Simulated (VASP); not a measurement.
# TiTe2 (P-3m1) in VASP: further runs, part 3 of 3

VASP 6.6.1. Earlier steps stand in the parts before.

**5. Electric field gradients, PBEsol (27.30 Å³/atom)**

This run uses another cell than the first one, of 27.30 Å³/atom.

The input, INCAR:

```
PREC     = Accurate       # precision mode
ENCUT    = 520            # plane-wave cutoff, eV
EDIFF    = 1E-8           # SCF threshold, eV
ISMEAR   = -1             # smearing method
SIGMA    = 0.03           # smearing width, eV
LREAL    = False          # projectors in reciprocal space
LASPH    = True           # aspherical terms in the spheres
NELM     = 60             # most SCF steps
ALGO     = Normal         # electronic algorithm
ISIF     = 2              # what is computed and relaxed
LWAVE    = False          # write WAVECAR
LCHARG   = False          # write CHGCAR
GGA      = PS             # functional
LEFG     = True         
NBANDS   = 19             # bands
```

The input, KPOINTS:

```
regular mesh
0
Gamma
  13 13 7
```

The input, POSCAR:

```
TiTe2
1.0
    3.8020148675      0.0000000000      0.0000000000
   -1.9010074337      3.2926414608      0.0000000000
    0.0000000000      0.0000000000      6.5410343667
Ti Te
1 2
Direct
    0.0000000000      0.0000000000      0.0000000000
    0.6666666667      0.3333333333      0.2628000000
    0.3333333333      0.6666666667      0.7372000000
```

Potentials or basis: VASP PAW PBE potentials, release 64 (Ti_sv, Te).

Command:

```console
$ cat potpaw_PBE.64/Ti_sv/POTCAR potpaw_PBE.64/Te/POTCAR > POTCAR
$ mpirun -np 1 vasp_std > vasp.out
```

OUTCAR:

```text
PREC = Accurate
   ENCUT = 520
   EDIFF = 1E-8
   ISMEAR = -1
   LREAL = False
   LASPH = True
   NELM = 60
   ISIF = 2
   GGA = PS

 ion  position               nearest neighbor table
   1  0.000  0.000  0.000-   2 2.79   3 2.79   3 2.79   2 2.79   2 2.79   3 2.79
   2  0.667  0.333  0.263-   1 2.79   1 2.79   1 2.79
   3  0.333  0.667  0.737-   1 2.79   1 2.79   1 2.79

  LATTYP: Found a hexagonal cell.
 ALAT       =     3.8020148675
 C/A-ratio  =     1.7204126219

  Lattice vectors:

 A1 = (   3.8020148675,   0.0000000000,   0.0000000000)
 A2 = (  -1.9010074337,   3.2926414608,   0.0000000000)
 A3 = (   0.0000000000,   0.0000000000,   6.5410343667)

Analysis of symmetry for initial positions (statically):
=====================================================================
 Subroutine PRICEL returns:
 Original cell was already a primitive cell.

 Routine SETGRP: Setting up the symmetry group for a
 hexagonal supercell.

 Subroutine GETGRP returns: Found 12 space group operations
 (whereof 12 operations were pure point group operations)
 out of a pool of 24 trial point group operations.

The static configuration has the point symmetry D_3d.

Analysis of symmetry for dynamics (positions and initial velocities):
=====================================================================
 Subroutine PRICEL returns:
 Original cell was already a primitive cell.

 Routine SETGRP: Setting up the symmetry group for a
 hexagonal supercell.

 Subroutine GETGRP returns: Found 12 space group operations
 (whereof 12 operations were pure point group operations)
 out of a pool of 24 trial point group operations.

The dynamic configuration has the point symmetry D_3d.

 Subroutine INISYM returns: Found 12 space group operations
 (whereof 12 operations are pure point group operations),
 and found     1 'primitive' translations

----------------------------------------------------------------------------------------

                                     Primitive cell

  volume of cell :      81.8851

  direct lattice vectors                    reciprocal lattice vectors
     3.802014868  0.000000000  0.000000000     0.263018435  0.151853764  0.000000000
    -1.901007434  3.292641461  0.000000000     0.000000000  0.303707528  0.000000000
     0.000000000  0.000000000  6.541034367     0.000000000  0.000000000  0.152881019

  length of vectors
     3.802014868  3.802014867  6.541034367     0.303707528  0.303707528  0.152881019

  position of ions in fractional coordinates (direct lattice)
     0.000000000  0.000000000  0.000000000
     0.666666667  0.333333333  0.262800000
     0.333333333  0.666666667  0.737200000

  ion indices of the primitive-cell ions
   primitive index   ion index
                 1           1
                 2           2
                 3           3

----------------------------------------------------------------------------------------

 KPOINTS: regular mesh

[... 71 lines left out ...]
   IBRION =     -1    ionic relax: 0-MD 1-quasi-New 2-CG
   NFREE  =      0    steps in history (QN), initial steepest desc. (CG)
   ISIF   =      2    stress and relaxation
   ISYM   =      2    0-nonsym 1-usesym 2-fastsym
   POTIM  = 0.5000    time-step for ionic-motion
   TEBEG  =    0.0;   TEEND  =   0.0 temperature during run
   PSTRESS=    0.0 pullay stress
   NELECT =      24.0000    total number of electrons
   NUPDOWN=      -1.0000    fix difference up-down
   EMIN   =  10.00;   EMAX   =-10.00  energy-range for DOS
   EFERMI =   0.00;   METHOD = LEGACY
   ISMEAR =    -1;   SIGMA  =   0.03  broadening in eV -4-tet -1-fermi 0-gaus
   EFERMI_NEDOS =   21; number of points for ismear=-14 and -15
   IALGO  =     38    algorithm
   IMIX   =      4    mixing-type and parameters
     AMIX     =   0.40;   BMIX     =  1.00
     AMIX_MAG =   1.60;   BMIX_MAG =  1.00
  volume/ion in A,a.u.               =      27.30       184.20
  Fermi-wavevector in a.u.,A,eV,Ry     =   1.087453  2.054988 16.089614  1.182553
  Thomas-Fermi vector in A             =   2.223612
   LORBIT       =      0    0 simple, 1 ext, 2 COOP (PROOUT), +10 PAW based schemes
   GGA     = PS    functional components
   LHFCALC =     F    Hartree Fock is set to
   AEXX    =    0.0000 exact exchange contribution
   IVDW    =     0    specifies the selected vdW correction
   LEPSILON=     F    determine dielectric tensor
   LRPA    =     F    only Hartree local field effects (RPA)
 non-spin polarized calculation
  energy-cutoff  :      520.00
  volume of cell :       81.89
 maximum number of plane-waves:      2223
   NGX = 15   NGY = 15   NGZ = 25

 number of electron      23.9999992 magnetization

 Free energy of the ion-electron system (eV)
  ---------------------------------------------------
  ext. energy  EPLUGINS =         0.00000000
  ---------------------------------------------------
  free energy    TOTEN  =       -17.48578350 eV

  energy without entropy =      -17.48189595  energy(sigma->0) =      -17.48383972

 E-fermi :   6.4680     XC(G=0):  -9.9161

 val. band max:        6.4673902095   @ k =   0.0000   0.0769   0.1429
 cond. band min:       6.4950907132   @ k =   0.3077   0.0000   0.4286
 fundamental gap:      0.0277005037
 Fermi energy:         6.4679878303

 k-point     1 :       0.0000    0.0000    0.0000
  band No.  band energies     occupation
      1     -50.8430      2.00000
      2     -27.1977      2.00000
      3     -27.1977      2.00000
      4     -27.1514      2.00000
      5      -5.8553      2.00000
      6      -4.4058      2.00000
[... 505 lines left out ...]
      6      -4.4707      2.00000
[... 11 lines left out ...]
     18      11.9901      0.00000
     19      12.7861      0.00000

 [... further k-points ...]
[... 5 lines left out ...]
  --------------------------------------------------------------------------------------
  -------------------------------------------------------------------------------------
  Total       -1.8660468     -1.8660468     -1.4023169     -0.0000000     -0.0000000      0.0000000
  in kB      -36.5113950    -36.5113950    -27.4379758     -0.0000000     -0.0000000      0.0000000
  external PRESSURE =     -33.4869220 kB  Pullay stress =       0.0000000 kB

 VOLUME and BASIS-vectors are now :
 -----------------------------------------------------------------------------
  energy-cutoff  :      520.00
  volume of cell :       81.89
      direct lattice vectors                 reciprocal lattice vectors
     3.802014868  0.000000000  0.000000000     0.263018435  0.151853764  0.000000000
    -1.901007434  3.292641461  0.000000000     0.000000000  0.303707528  0.000000000
     0.000000000  0.000000000  6.541034367     0.000000000  0.000000000  0.152881019

 POSITION                                       TOTAL-FORCE (eV/Angst)
 -----------------------------------------------------------------------------------
      0.00000      0.00000      0.00000         0.000000      0.000000     -0.000000
      1.90101      1.09755      1.71898         0.000000      0.000000     -0.251189
     -0.00000      2.19509      4.82205        -0.000000     -0.000000      0.251189
 -----------------------------------------------------------------------------------
    total drift:                                0.000000     -0.000000      0.000000

  FREE ENERGIE OF THE ION-ELECTRON SYSTEM (eV)
  ---------------------------------------------------
  free  energy   TOTEN  =       -17.4857835001 eV

  energy  without entropy=      -17.4818959466  energy(sigma->0) =      -17.48383972

 Electric field gradients (V/A^2)
---------------------------------------------------------------------
 ion       V_xx      V_yy      V_zz      V_xy      V_xz      V_yz
---------------------------------------------------------------------
   1      13.544    13.546   -27.091     0.002     0.000    -0.000
   2      30.358    30.358   -60.716     0.000     0.000    -0.000
   3      30.358    30.358   -60.716     0.000     0.000    -0.000
---------------------------------------------------------------------

 Electric field gradients after diagonalization (V/A^2)
 (convention: |V_zz| > |V_xx| > |V_yy|)
----------------------------------------------------------------------
 ion       V_xx      V_yy      V_zz     asymmetry (V_yy - V_xx)/ V_zz
----------------------------------------------------------------------
   1      13.547    13.544   -27.091       0.000
   2      30.358    30.358   -60.716       0.000
   3      30.358    30.358   -60.716       0.000
----------------------------------------------------------------------

           NMR quadrupolar parameters

 Cq : quadrupolar parameter    Cq=e*Q*V_zz/h
 eta: asymmetry parameters     (V_yy - V_xx)/ V_zz
 Q  : nuclear electric quadrupole moment in mb (millibarn)
----------------------------------------------------------------------
 ion       Cq(MHz)       eta       Q (mb)
----------------------------------------------------------------------
   1      -0.066       0.000       1.000
   2      -0.147       0.000       1.000
   3      -0.147       0.000       1.000
----------------------------------------------------------------------
```

Run time: 2.8 min. Hardware: 1 thread of Intel Xeon Platinum 8488C (Sapphire Rapids), shared host; peak memory 0.31 GiB.

Results:

- Free energy: -17.4858 eV
- Pressure: -3.3 GPa
- Largest force: 0.251 eV/Å
- Band gap on the k mesh: zero (bands 12 and 13 overlap by 0.64 eV)
- Largest electric field gradient by atom: Ti -27.1; Te -60.7 V/Å²

Forces in eV/Å, atoms in the order of the input:
```
Ti   0.000  0.000  0.000
Te   0.000  0.000 -0.251
Te   0.000  0.000  0.251
```

Levels at points of the mesh, in eV from the Fermi level:
```
           k point  band 9  band 10  band 11  band 12  band 13  band 14  band 15  band 16
(0.00, 0.00, 0.00)   -1.66     0.31     0.36     0.36     0.54     1.02     1.02     2.98
```

Electric field gradients, principal values (V/Å²):
```csv
atom,least,middle,greatest (by size)
1 Ti,13.544,13.547,-27.091
2 Te,30.358,30.358,-60.716
3 Te,30.358,30.358,-60.716
```

Caveat: the cell stands under tension; without QUAD_EFG the Cq values of the log hold for a quadrupole moment of 1 mb, not for the nuclei; the PAW data sets were made with another functional, which shifts forces and pressure a little; spin-orbit coupling is left out, which moves the levels of the heavy elements; this functional lacks dispersion, which binds layers or chains, so the pressure and a relaxed spacing across them are unreliable.

**6. Summary**

```csv
cell,gap on the mesh (eV),pressure (GPa),largest force (eV/Å)
"a = 3.764, b = 3.764, c = 6.476 Å, angles 90.0, 90.0, 120.0°, 3 atoms",none,-1.6,0.01
"a = 3.777, b = 3.777, c = 6.433 Å, angles 90.0, 90.0, 120.0°, 3 atoms",none,-1.5,0.03
"a = 3.802, b = 3.802, c = 6.541 Å, angles 90.0, 90.0, 120.0°, 3 atoms",none,-3.3,0.25
```

Alike in all rows: task electric field gradients; level PBEsol; potentials or basis VASP PAW PBE potentials, release 64 (Ti_sv, Te); no spin polarisation; k mesh 13 × 13 × 7; cutoff (eV) 520; smearing fermi-dirac 0.03 eV.

Caveats: the PAW data sets were made with another functional, which shifts forces and pressure a little; spin-orbit coupling is left out, which moves the levels of the heavy elements; this functional lacks dispersion, which binds layers or chains, so the pressure and a relaxed spacing across them are unreliable; the cell stands under tension (at least some runs).

Absolute energies hang on the potentials; compare differences alone.

The gap in the log of VASP goes by the Fermi energy; the results here count the filled bands.